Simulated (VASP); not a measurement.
# AlGaAs2: single point with LDA

AlGaAs2:

```
Al As Ga
1.0
     4.01551    0.00000    0.00000
     0.00000    4.01551    0.00000
     0.00000    0.00000    5.66230
Al As Ga
1 2 1
Cartesian
  0.0000 0.0000 0.0000
  0.0000 2.0078 1.4115
  2.0078 0.0000 4.2509
  2.0078 2.0078 2.8312
```

```
Program             : VASP 6.6.1
Task                : single point
Functional          : LDA
Potentials or basis : VASP PAW LDA potentials, release 64 (Al, As, Ga_d)
Cutoff              : 500 eV
k mesh              : 4 × 4 × 2
Occupations         : gaussian, width 0.01 eV
Spin                : no spin polarisation
```

```json
{
 "Pressure": "-1.8 GPa",
 "Largest force": "0.037 eV/Å",
 "Band gap on the k mesh": "0.90 eV"
}
```

Forces on the atoms (eV/Å):
```
Al   0.000  0.000  0.000
As   0.000  0.000  0.037
As   0.000  0.000 -0.037
Ga   0.000  0.000  0.000
```

Stress tensor (GPa, compression positive):
```
-1.43  0.00  0.00
 0.00 -1.43  0.00
 0.00  0.00 -2.50
```

Levels at points of the mesh, in eV from the valence-band top:
| k point | band 10 | band 11 | band 12 | band 13 | band 14 | band 15 | band 16 | band 17 |
| --- | --- | --- | --- | --- | --- | --- | --- | --- |
| (0.00, 0.00, 0.00) | -2.42 | -0.04 | 0.00 | 0.00 | 0.90 | 1.40 | 2.02 | 3.93 |
| (0.50, 0.00, 0.00) | -3.11 | -3.11 | -1.08 | -1.04 | 2.80 | 3.08 | 5.50 | 5.64 |
| (0.50, 0.50, 0.00) | -2.42 | -2.41 | -2.41 | -2.38 | 1.35 | 1.35 | 1.39 | 2.35 |
| (0.00, 0.00, 0.50) | -1.61 | -1.61 | -1.41 | -1.41 | 1.94 | 2.33 | 3.38 | 3.45 |
| (0.50, 0.00, 0.50) | -1.02 | -1.00 | -0.94 | -0.93 | 0.94 | 1.90 | 4.43 | 4.44 |
| (0.50, 0.50, 0.50) | -3.44 | -3.25 | -3.08 | -3.08 | 4.41 | 4.41 | 4.72 | 5.35 |

Run time: 42 s on 1 thread of Intel(R) Xeon(R) Processor (Emerald Rapids), with other jobs on the host, peak memory 0.17 GiB.

Caveat: the k points lie up to 0.55 Å⁻¹ apart. A k mesh can miss the band edges.
